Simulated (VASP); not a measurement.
Set up this calculation in VASP 6.6.1, as the native input.

* Task: single point
* Functional: LDA
* Potentials or basis: VASP PAW LDA potentials, release 64 (Sn_d, Cl)
* Cutoff: 500 eV
* k mesh: 8 × 8 × 3
* Occupations: methfessel-paxton, width 0.1 eV
* Spin: no spin polarisation
* Dipole correction: no
* Further INCAR settings: ALGO = Normal; EDIFF = 1e-06; NBANDS = 29

The structure of SnCl lies in POSCAR:

```
SnCl
1.0
    3.4975457000      0.0000000000      0.0000000000
   -1.7487728500      3.0289634300      0.0000000000
    0.0000000000      0.0000000000     10.0622090000
Sn Cl
2 2
Direct
    0.3333333333      0.6666666667      0.3205100000
    0.6666666667      0.3333333333      0.8205100000
    0.3333333333      0.6666666667      0.0544910000
    0.6666666667      0.3333333333      0.5544910000
```

These files were run (other wordings do the same):

INCAR

```
  PREC = Accurate
  ENCUT = 500
  EDIFF = 1E-6
  ISMEAR = 1
  SIGMA = 0.1
  LREAL = F
  LASPH = T
  NELM = 120
  ALGO = Normal
  ISIF = 2
  LWAVE = F
  LCHARG = T
  GGA = CA
  LELF = T
  LVHAR = T
  NBANDS = 29
  GGA_COMPAT = F
```

KPOINTS

```
Automatic mesh
0
Gamma
  8 8 3
```

Potentials or basis: VASP PAW LDA potentials, release 64 (Sn_d, Cl).

The run is started by

```sh
$ cat potpaw_LDA.64/Sn_d/POTCAR potpaw_LDA.64/Cl/POTCAR > POTCAR
$ mpirun -np 1 vasp_std > vasp.out
```

It gave:

```
Pressure               : -4.3 GPa
Largest force          : 0.095 eV/Å
Band gap on the k mesh : zero (bands 21 and 22 overlap by 3.32 eV)
```

Caveat: the cell stands under tension; spin-orbit coupling is left out, which moves the levels of the heavy elements.

Wall time 63 s on 1 thread of Intel(R) Xeon(R) Processor (Emerald Rapids) (shared host), peak memory 0.21 GiB.
